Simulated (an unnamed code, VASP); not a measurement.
**WAu in VASP and in the unnamed code**

```
CELL_PARAMETERS angstrom
0.00000 2.90921 2.90921
2.90921 0.00000 2.90921
2.90921 2.90921 0.00000
ATOMIC_POSITIONS crystal
W 0.00000 0.00000 0.00000
Au 0.75000 0.75000 0.75000
```

Alike in both runs: task single point; functional PBEsol-based global hybrid with a share of 0.25 of exact exchange; k mesh 4 × 4 × 4; occupations fermi-dirac, width 0.05 eV; no spin polarisation.

|  | VASP | unnamed code |
| --- | --- | --- |
| version | VASP 6.6.1 | unnamed code |
| potentials or method | VASP PAW PBE potentials, release 64 (W_sv, Au) | unnamed-code PAW |
| plane-wave cutoff (eV) | 520 | 420 |
| valence electrons in the cell | 25 | 33 |

VASP gave:

| Quantity | Value |
| --- | --- |
| gap on the k mesh at the Fermi level (eV) | none |
| pressure (GPa) | -7.4 |

Question: What did the unnamed code give for the same quantities?

Answer: gap on the k mesh at the Fermi level (eV): none; pressure (GPa): -7.3.

VASP's potentials were made for PBE, not for PBEsol-based global hybrid. A gap of «none» marks a metal or a gap that the smearing closes. VASP's potentials hold 25 valence electrons a cell and the unnamed code's 33, so a difference there can come from the potentials and not from the codes.

The k mesh is coarse, so the values compare programs but aren't converged. Neither program's run includes spin-orbit coupling.

How long it took:

- unnamed code: 27 s of wall time on 1 NVIDIA H100 GPU, with 2 threads of an AMD EPYC 7R13 (Zen 3).

Each run was timed once on a shared host, so it is rough. A time includes anything else that the run computed. The unnamed code was a development build. These times show the scale of the cost.
